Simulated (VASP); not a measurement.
Input of a VASP 6.6.1 run:

File INCAR:

```
SYSTEM = Sn2C3
PREC = Accurate
ENCUT = 600
EDIFF = 1E-7
ISMEAR = 0
SIGMA = 0.2
LREAL = .False.
LASPH = .True.
NELM = 120
ALGO = Normal
ISIF = 3
LWAVE = .False.
LCHARG = .False.
GGA = PE
IBRION = 2
NSW = 36
EDIFFG = -0.08
GGA_COMPAT = .False.
NELMIN = 4
```

KPOINTS

```
regular mesh
0
Gamma
  5 5 3
  0 0 0
```

POSCAR

```
Sn2C3
1.0
    3.5286037500      0.0000000000      0.0000000000
    0.0000000000      3.5286037500      0.0000000000
    0.0000000000      0.0000000000      6.5387477500
Sn C
2 3
Direct
    0.5000000000      0.0000000000      0.2560060200
    0.0000000000      0.5000000000      0.7439939800
    0.0000000000      0.0000000000      0.0000000000
    0.5000000000      0.0000000000      0.6316150300
    0.0000000000      0.5000000000      0.3683849700
```

Potentials or basis: VASP PAW PBE potentials, release 64 (Sn_d, C).

Command:

```bash
$ cat potpaw_PBE.64/Sn_d/POTCAR potpaw_PBE.64/C/POTCAR > POTCAR
$ mpirun -np 1 vasp_std > vasp.out
```

(1) Predict the relaxed volume.

(2) Predict the space group after relaxing (to 0.1 Å).

(3) Estimate the band gap on the k mesh.

## Answers

(1) 13.62 Å³/atom.

(2) P-4m2 (No. 115).

(3) zero (bands 20 and 21 overlap by 2.09 eV).

Caveat: the volume moved by over 15 % at a fixed basis, so the end points are rough; spin-orbit coupling is left out, which moves the levels of the heavy elements.

Cost: the PBE cell relaxation behind this (5 atoms in its input) took 9.7 min (wall time) on one MPI rank of Intel Xeon 8481C. The host was shared with other jobs, which can slow a run.
